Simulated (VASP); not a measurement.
Write the native input for VASP 6.6.1 that does the following.

```yaml
Task: single point
Functional: PBE
Potentials_or_basis: VASP PAW PBE potentials, release 64 (C)
Cutoff: 520 eV
k_mesh: 12 × 12 × 4
Occupations: gaussian, width 0.05 eV
Spin: no spin polarisation
Dipole_correction: no
Further_INCAR_settings: ALGO = Normal; EDIFF = 1e-07; NBANDS = 26
```

The structure of C lies in POSCAR:

```
C
1.0
    2.5180642186      0.0000000000      0.0000000000
   -1.2590321093      2.1807075817      0.0000000000
    0.0000000000      0.0000000000      8.3046919353
C
8
Direct
   -0.0382790287     -0.0212774974      0.0929732494
    0.0382790287      0.0212774974      0.5929732494
    0.0382790287      0.0212774974      0.4070267506
   -0.0382790287     -0.0212774974      0.9070267506
    0.3019877926      0.6492431665      0.1555299995
    0.6980122074      0.3507568335      0.6555299995
    0.3646788741      0.6840901669      0.3444700005
    0.6353211259      0.3159098331      0.8444700005
```

This cell differs from its parent crystal: atoms displaced along several vibrational modes.

These files were run (other wordings do the same):

INCAR

```
SYSTEM = C
PREC = Accurate
ENCUT = 520
EDIFF = 1E-7
ISMEAR = 0
SIGMA = 0.05
LREAL = .FALSE.
LASPH = .TRUE.
NELM = 100
ALGO = Normal
ISIF = 2
LWAVE = .FALSE.
LCHARG = .FALSE.
GGA = PE
NBANDS = 26
```

KPOINTS

```
Automatic mesh
0
G
  12 12 4
  0 0 0
```

Potentials or basis: VASP PAW PBE potentials, release 64 (C).

Run with:

```sh
$ cat potpaw_PBE.64/C/POTCAR > POTCAR
$ mpirun -np 1 vasp_std > vasp.out
```

Results of the run:

```
Pressure               : 0.7 GPa
Largest force          : 0.587 eV/Å
Band gap on the k mesh : 4.51 eV (least direct gap 5.31 eV)
```

Caveat: the cell differs from its parent crystal (atoms displaced along several vibrational modes).

It took 95 s on 1 thread of Intel(R) Xeon(R) 6975P-C (Granite Rapids), on a shared host, peak memory 0.28 GiB.
